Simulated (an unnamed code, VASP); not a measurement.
**Two plane-wave programs on WS2**

Contents of INCAR:

```
SYSTEM = WS2
PREC = Accurate
ENCUT = 500
EDIFF = 1E-6
ISMEAR = 0
SIGMA = 0.01
LREAL = .False.
LASPH = .True.
NELM = 120
ALGO = Normal
ISIF = 2
LWAVE = .False.
LCHARG = .True.
GGA = PE
LELF = .True.
LVHAR = .True.
NBANDS = 20
GGA_COMPAT = .False.
```

File KPOINTS:

```
Automatic mesh
0
Gamma
  3 3 3
  0 0 0
```

File POSCAR:

```
WS2
1.0
    1.5312841100      0.8840879300      5.9345351000
   -1.5312841100      0.8840879300      5.9345351000
    0.0000000000     -1.7681748300      5.9345351000
W S
1 2
Direct
    0.0044212452      0.0044212452      0.0044212452
    0.2477000000      0.2477000000      0.2477000000
    0.4190000000      0.4190000000      0.4190000000
```

Input for the unnamed code:

```yaml
crystal:
  lattice:
    - [1.53128411, 0.88408793, 5.9345351]
    - [-1.53128411, 0.88408793, 5.9345351]
    - [0.0, -1.76817483, 5.9345351]
  atoms:
    - { symbol: W, position: [0.0044212452, 0.0044212452, 0.0044212452] }
    - { symbol: S, position: [0.2477, 0.2477, 0.2477] }
    - { symbol: S, position: [0.419, 0.419, 0.419] }
basis:
  precision: f64
  xc_grid: 2
  ecutwfc: 700
  ecutrho_ratio: 4
kpoints:
  mp_grid: { grid: [3, 3, 3], shift: [0, 0, 0] }
hamiltonian:
  xc: pbe
  dispersion: none
  pseudopotentials:
    kind: paw
    paw:
      S: "pseudopotentials/S.paw"
      W: "pseudopotentials/W.paw"
magnetization:
  spin_polarized: false
scf:
  lower_state_search: "off"
  max_iter: 200
  occupations: { method: fixed }
  convergence: { dr2_threshold: "1e-10 eV" }
output:
  forces: true
  stress: true
  eigenvalues: true
```

Alike in both runs: task single point; functional PBE; k mesh 3 × 3 × 3; no spin polarisation.

```csv
,VASP,unnamed code
version,VASP 6.6.1,unnamed-code-dev
potentials or method,"VASP PAW PBE potentials, release 64 (W_sv, S), cutoff 500 eV",hard PAW set made for 700 eV
occupations,"gaussian, width 0.01 eV",fixed
```

|  | VASP | unnamed code | unnamed code less VASP |
| --- | --- | --- | --- |
| gap on the k mesh at the Fermi level (eV) | 1.40 | 1.38 | -0.023 |
| rms of the force components (eV/Å) | 1.540 | 1.538 | -0.0016 |

Atom by atom the forces differ by 0.003 eV/Å (rms over components).

The k mesh is coarse, so the values compare programs but aren't converged. Spin-orbit coupling is off throughout.
